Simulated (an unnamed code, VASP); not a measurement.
**Two plane-wave programs on PbO**

```
Pb O
1.0
     5.79434    0.00000    0.00000
     0.00000    5.41728    0.00000
     0.00000    0.00000    4.64959
Pb O
4 4
Cartesian
  1.3594 -0.0414 1.1624
  4.4349 5.4587 3.4872
  1.3594 2.7500 3.4872
  4.4349 2.6673 1.1624
  4.9980 0.4926 1.1624
  0.7963 4.9247 3.4872
  4.9980 2.2160 3.4872
  0.7963 3.2013 1.1624
```

Alike in both runs: functional LDA; k mesh 4 × 6 × 6; occupations fermi-dirac, width 0.02 eV; no spin polarisation.

The unnamed code relaxed the structure, and its values are those at the end. VASP's run is a single point on that final structure, the one shown.

|  | VASP | unnamed code |
| --- | --- | --- |
| version | VASP 6.6.1 | unnamed code |
| potentials or method | VASP PAW LDA potentials, release 64 (Pb_d, O), cutoff 520 eV | PAW plane waves |
| valence electrons in the cell | 80 | 80 |

```tsv
	VASP	unnamed code	unnamed code less VASP
gap on the k mesh at the Fermi level (eV)	2.00	2.02	+0.018
pressure (GPa)	0.2	0.0	-0.24
rms of the force components (eV/Å)	0.029	0.004	-0.0252
```

LDA's correlation is that of Perdew and Zunger in VASP and of Perdew and Wang (1992) in the unnamed code.

Neither program's run includes spin-orbit coupling.

How long it took:

|  | unnamed code | VASP |
| --- | --- | --- |
| wall time | 77 s | not given |
| run on | 2 threads | 1 core |
| processor | Intel Xeon Platinum 8488C (Sapphire Rapids) | Intel Xeon Platinum 8488C (Sapphire Rapids) |
| launch command | `dft run input.yaml --threads 2 --pin off --max-ram 5632MiB --backend cpu --events-out ev --progress --plain --runs-dir out` | `mpirun -np 1 vasp_std > vasp.out` |

Each time is that of a single run on a host shared with other jobs, which can slow it. The unnamed code's time covers its whole relaxation, of 11 steps. The unnamed code was a development build.
